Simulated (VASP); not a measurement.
**Ga3As2P: single point with PBE**

The system is Ga3As2P.

```
P As Ga
1.0
     4.04362    0.00000    0.00000
    -2.02181    3.50188    0.00000
     0.00000    0.00000    9.91052
P As Ga
1 2 3
Direct
  0.00000 0.00000 0.00003
  0.33333 0.66667 0.33009
  0.66667 0.33333 0.66960
  0.33333 0.66667 0.07676
  0.66667 0.33333 0.41684
  0.00000 0.00000 0.75669
```

```
Program             : VASP 6.6.1
Task                : single point
Functional          : PBE
Potentials or basis : VASP PAW PBE potentials, release 64 (P, As, Ga_d)
Cutoff              : 520 eV
k mesh              : 6 × 6 × 2
Occupations         : gaussian, width 0.01 eV
Spin                : no spin polarisation
```

```json
{
 "Pressure": "-1.7 GPa",
 "Largest force": "0.031 eV/Å",
 "Band gap on the k mesh": "0.31 eV"
}
```

Forces in eV/Å, atoms in the order of the input:
```
P    0.000  0.000 -0.031
As   0.000  0.000  0.009
As   0.000  0.000  0.016
Ga   0.000  0.000  0.004
Ga   0.000  0.000 -0.012
Ga   0.000  0.000  0.015
```

Stress tensor (GPa, compression positive):
```
-1.65  0.00  0.00
 0.00 -1.65  0.00
 0.00  0.00 -1.88
```

Levels at points of the mesh, in eV from the valence-band top:
| k point | band 25 | band 26 | band 27 | band 28 | band 29 | band 30 |
| --- | --- | --- | --- | --- | --- | --- |
| (0.00, 0.00, 0.00) | -0.10 | 0.00 | 0.00 | 0.31 | 1.00 | 1.31 |
| (0.50, 0.00, 0.00) | -2.44 | -1.64 | -1.42 | 1.55 | 1.62 | 2.18 |
| (0.00, 0.00, 0.50) | -0.48 | -0.22 | -0.22 | 0.87 | 1.44 | 1.63 |
| (0.50, 0.00, 0.50) | -2.09 | -1.12 | -1.07 | 0.93 | 1.74 | 2.05 |

Wall time 45 s on 1 thread of Intel(R) Xeon(R) 6975P-C (Granite Rapids), on a shared host, peak memory 0.28 GiB.

Caveat: semilocal functionals underestimate gaps, and a narrow one can read as zero.
